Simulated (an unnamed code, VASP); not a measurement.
In: VASP beside the unnamed code

INCAR

```
SYSTEM = In
PREC = Accurate ; ENCUT = 500
EDIFF = 1E-7 ; ISMEAR = 0
SIGMA = 0.1 ; LREAL = .False.
LASPH = .True. ; NELM = 120
ALGO = Normal ; ISIF = 3
LWAVE = .False. ; LCHARG = .False.
GGA = PS ; IBRION = 2
NSW = 90 ; EDIFFG = -0.04
GGA_COMPAT = .False. ; NELMIN = 4
```

The input KPOINTS:

```
Automatic mesh
0
Gamma
  6 6 6
  0 0 0
```

The input POSCAR:

```
In
1.0
    5.5750530085      0.0000000000      0.0000000000
   -2.7875265043      4.8281375328      0.0000000000
    0.0000000000      0.0000000000      3.4177498878
In
3
Direct
    0.0000000000      0.0000000000      0.0000000000
    0.3333333333      0.6666666667      0.5000000000
    0.6666666667      0.3333333333      0.5000000000
```

Input for the unnamed code:

```yaml
crystal:
  lattice:
    - [5.5750530085, 0.0, 0.0]
    - [-2.7875265043, 4.8281375328, 0.0]
    - [0.0, 0.0, 3.4177498878]
  atoms:
    - { symbol: In, position: [0.0, 0.0, 0.0] }
    - { symbol: In, position: [0.3333333333, 0.6666666667, 0.5] }
    - { symbol: In, position: [0.6666666667, 0.3333333333, 0.5] }
basis:
  ecutwfc: 420
kpoints:
  mp_grid: { grid: [6, 6, 6] }
hamiltonian:
  xc: pbesol
scf:
  occupations: { method: gaussian, width: 0.1 }
  lower_state_search: "off"
output:
  forces: true
  stress: true
  eigenvalues: true
relax:
  adjacent_minimum: "off"
  f_tol: 0.04
  max_steps: 70
  cell: { stress_tol: 0.4 }
```

Alike in both runs: task relaxation of cell and atoms; functional PBEsol; k mesh 6 × 6 × 6; occupations gaussian, width 0.1 eV; no spin polarisation.

```csv
,VASP,unnamed code
version,VASP 6.6.1,unnamed code
potentials or method,"VASP PAW PBE potentials, release 64 (In_d), cutoff 500 eV","scalar-relativistic, plane waves, PAW"
valence electrons in the cell,39,39
```

|  | VASP | unnamed code | unnamed code less VASP |
| --- | --- | --- | --- |
| gap on the k mesh at the Fermi level, each at its own relaxed structure (eV) | none | none | - |
| relaxed volume (Å³/atom) | 25.78 | 25.87 | +0.098 |
| relaxed cell length with the largest relative difference (Å) | 5.301 | 5.315 | +0.0141 |

VASP's potentials were made for PBE, not for PBEsol. A gap of «none» marks a metal or a gap that the smearing closes.

Noted on VASP's run: the volume moved by over 15 %.
